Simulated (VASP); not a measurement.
A run of VASP 6.6.1:

INCAR

```
SYSTEM = PbSe
ALGO = Normal
EDIFF = 1E-6
ENCUT = 500
GGA = PE
GGA_COMPAT = .FALSE.
ISIF = 2
ISMEAR = 0
LASPH = .TRUE.
LCHARG = .FALSE.
LREAL = .FALSE.
LWAVE = .FALSE.
NBANDS = 17
NELM = 120
PREC = Accurate
SIGMA = 0.02
```

KPOINTS

```
k-points
0
G
  10 10 10
  0 0 0
```

Contents of POSCAR:

```
PbSe
1.0
    0.0000000000      3.1088964162      3.1088964162
    3.1088964162      0.0000000000      3.1088964162
    3.1088964162      3.1088964162      0.0000000000
Pb Se
1 1
Direct
    0.0000000000      0.0000000000      0.0000000000
    0.5000000000      0.5000000000      0.5000000000
```

Potentials or basis: VASP PAW PBE potentials, release 64 (Pb_d, Se).

The run is started by

```bash
$ cat potpaw_PBE.64/Pb_d/POTCAR potpaw_PBE.64/Se/POTCAR > POTCAR
$ mpirun -np 1 vasp_std > vasp.out
```

Hardware: 1 thread of Intel Xeon 8481C, on a shared host.

How long does it take, and how much memory?

Wall time 18 s on 1 thread of Intel Xeon 8481C, on a shared host, peak memory 0.2 GiB. Counts: scf iterations 12, k points 47.
